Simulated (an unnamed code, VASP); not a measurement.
# PbS in VASP and in the unnamed code

```xyz
2
Lattice="0.0000 2.6934 2.6934 2.6934 0.0000 2.6934 2.6934 2.6934 0.0000" Properties=species:S:1:pos:R:3 pbc="T T T"
Pb    0.0000    0.0000    0.0000
S     2.6934    2.6934    2.6934
```

Alike in both runs: task relaxation of cell and atoms; functional PBE; k mesh 13 × 13 × 13; occupations fermi-dirac, width 0.1 eV; no spin polarisation.

```csv
,VASP,unnamed code
version,VASP 6.6.1,unnamed code
potentials or method,"VASP PAW PBE potentials, release 64 (Pb_d, S)","PAW with the unnamed code's default frozen-core files, scalar-relativistic"
plane-wave cutoff (eV),600,420
valence electrons in the cell,20,20
```

The unnamed code gave:

* relaxed volume (Å³/atom): 27.11
* relaxed cell length with the largest relative difference (Å): 4.249

Task: What did VASP give for the same quantities?

Result: Relaxed volume (Å³/atom): 27.09; relaxed cell length with the largest relative difference (Å): 4.247.

Neither program's run includes spin-orbit coupling. Noted on VASP's run: the volume moved by over 15 %.

Run times:

- unnamed code: 25 s of wall time on 1 thread of an Arm Neoverse V1, started by `dft run input.yaml --threads 1 --pin off --max-ram 3584MiB --backend cpu --events-out ev --progress --plain --runs-dir out`.

Each time is that of a single run on a host shared with other jobs, which can slow it. The unnamed code's time covers its whole relaxation, of 8 steps. The unnamed code was a development build. These times show the scale of the cost.
